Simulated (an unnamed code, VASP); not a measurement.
Nb3CrGa: VASP beside the unnamed code

The input INCAR:

```
SYSTEM = Nb3CrGa
PREC = Accurate ; ENCUT = 600
EDIFF = 1E-6 ; ISMEAR = 0
SIGMA = 0.1 ; LREAL = .False.
LASPH = .True. ; NELM = 150
ALGO = Fast ; ISIF = 3
LWAVE = .False. ; LCHARG = .False.
ISPIN = 2 ; MAGMOM = 0 0 0 4.28 0
LORBIT = 11 ; LMAXMIX = 4
GGA = PE ; IBRION = 2
NSW = 100 ; EDIFFG = -0.01
KPAR = 2
```

Contents of KPOINTS:

```
regular mesh
0
Gamma
  8 8 8
  0 0 0
```

Contents of POSCAR:

```
Nb3CrGa
1.0
    4.7442476931      0.0000000000      0.0000000000
    0.0000000000      4.7442476931      0.0000000000
    0.0000000000      0.0000000000      4.7442476931
Nb Cr Ga
3 1 1
Direct
    0.0000000000      0.5000000000      0.5000000000
    0.5000000000      0.0000000000      0.5000000000
    0.5000000000      0.5000000000      0.0000000000
    0.0000000000      0.0000000000      0.0000000000
    0.5000000000      0.5000000000      0.5000000000
```

Input for the unnamed code:

```yaml
crystal:
  lattice:
    - [4.7442476931, 0.0, 0.0]
    - [0.0, 4.7442476931, 0.0]
    - [0.0, 0.0, 4.7442476931]
  atoms:
    - { symbol: Nb, position: [0.0, 0.5, 0.5] }
    - { symbol: Nb, position: [0.5, 0.0, 0.5] }
    - { symbol: Nb, position: [0.5, 0.5, 0.0] }
    - { symbol: Cr, position: [0.0, 0.0, 0.0], spin: 4.28 }
    - { symbol: Ga, position: [0.5, 0.5, 0.5] }
basis:
  ecutwfc: 420
kpoints:
  mp_grid: { grid: [8, 8, 8] }
hamiltonian:
  xc: pbe
scf:
  occupations: { method: gaussian, width: 0.1 }
output:
  forces: true
  stress: true
  eigenvalues: true
  populations: true
  write_density: true
  write_potential: true
  elf: true
  volumetric_format: npy
magnetization:
  spin_polarized: true
relax:
  adjacent_minimum: "off"
  f_tol: 0.01
  max_steps: 80
  cell: { stress_tol: 0.05 }
```

Alike in both runs: task relaxation of cell and atoms; functional PBE; k mesh 8 × 8 × 8; occupations gaussian, width 0.1 eV; collinear spin.

```csv
,VASP,unnamed code
version,VASP 6.6.1,unnamed code
potentials or method,"VASP PAW PBE potentials, release 64 (Nb_sv, Cr_pv, Ga_d)","scalar-relativistic, plane waves, PAW"
plane-wave cutoff (eV),600,420
valence electrons in the cell,64,66
```

|  | VASP | unnamed code | unnamed code less VASP |
| --- | --- | --- | --- |
| gap on the k mesh at the Fermi level, each at its own relaxed structure (eV) | none | none | - |
| net moment per atom (μB) | 0.71 | 0.70 | -0.002 |
| size of the moment on the site where the two differ most (μB) | 3.66 | 3.90 | +0.244 |
| relaxed volume (Å³/atom) | 21.45 | 21.43 | -0.020 |
| relaxed length of the cell vector where the two differ most in proportion (Å) | 4.751 | 4.750 | -0.0015 |

Site moments also hang on the region over which each program counts them. A gap of «none» marks a metal or a gap that the smearing closes. VASP's potentials hold 64 valence electrons a cell and the unnamed code's 66, so a difference there can come from the potentials and not from the codes.

Time and hardware:

- unnamed code: 79 s of wall time on 1 thread of an Arm Neoverse V2, started by `dft run input.yaml --threads 1 --pin off --max-ram 2560MiB --backend cpu --events-out ev --progress --plain --runs-dir out`.

Each time is that of a single run on a host shared with other jobs, which can slow it. The unnamed code's time covers its whole relaxation, of 4 steps. The unnamed code was a development build. These times show the scale of the cost.
